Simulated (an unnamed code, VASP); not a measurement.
SnC2: VASP beside the unnamed code

The input INCAR:

```
PREC     = Accurate       # precision mode
ENCUT    = 600            # plane-wave cutoff, eV
EDIFF    = 1E-6           # SCF threshold, eV
ISMEAR   = 0              # smearing method
SIGMA    = 0.1            # smearing width, eV
LREAL    = F              # projectors in reciprocal space
LASPH    = T              # aspherical terms in the spheres
NELM     = 100            # most SCF steps
ALGO     = Normal         # electronic algorithm
ISIF     = 3              # what is computed and relaxed
LWAVE    = F              # write WAVECAR
LCHARG   = F              # write CHGCAR
IBRION   = 2              # ionic algorithm
NSW      = 100            # ionic steps
EDIFFG   = -0.05          # ionic threshold
```

File KPOINTS:

```
regular mesh
0
Gamma
  8 8 8
```

The input POSCAR:

```
SnC2
1.0
   -1.7597399453      1.7597399453      2.9131402279
    1.7597399453     -1.7597399453      2.9131402279
    1.7597399453      1.7597399453     -2.9131402279
Sn C
1 2
Direct
    0.0000000000      0.0000000000      0.0000000000
    0.5978927200      0.5978927200      0.0000000000
    0.4021072800      0.4021072800      0.0000000000
```

Input for the unnamed code:

```yaml
crystal:
  lattice:
    - [-1.7597399453, 1.7597399453, 2.9131402279]
    - [1.7597399453, -1.7597399453, 2.9131402279]
    - [1.7597399453, 1.7597399453, -2.9131402279]
  atoms:
    - { symbol: Sn, position: [0.0, 0.0, 0.0] }
    - { symbol: C, position: [0.59789272, 0.59789272, 0.0] }
    - { symbol: C, position: [0.40210728, 0.40210728, 0.0] }
basis:
  ecutwfc: 420
kpoints:
  mp_grid: { grid: [8, 8, 8] }
hamiltonian:
  xc: lda
scf:
  occupations: { method: gaussian, width: 0.1 }
output:
  forces: true
  stress: true
  eigenvalues: true
relax:
  adjacent_minimum: "off"
  f_tol: 0.05
  max_steps: 80
  cell: { stress_tol: 0.5 }
```

Alike in both runs: task relaxation of cell and atoms; functional LDA; k mesh 8 × 8 × 8; occupations gaussian, width 0.1 eV; no spin polarisation.

|  | VASP | unnamed code |
| --- | --- | --- |
| version | VASP 6.6.1 | unnamed code |
| potentials or method | VASP PAW LDA potentials, release 64 (Sn_d, C), cutoff 600 eV | scalar-relativistic, plane waves, PAW |
| valence electrons in the cell | 22 | 22 |

|  | VASP | unnamed code | unnamed code less VASP |
| --- | --- | --- | --- |
| gap on the k mesh at the Fermi level, each at its own relaxed structure (eV) | 0.28 | 0.30 | +0.027 |
| relaxed volume (Å³/atom) | 16.77 | 16.74 | -0.031 |
| relaxed cell length with the largest relative difference (Å) | 4.270 | 4.268 | -0.0022 |

LDA's correlation is that of Perdew and Zunger in VASP and of Perdew and Wang (1992) in the unnamed code.

Noted on VASP's run: the volume moved by over 15 %.
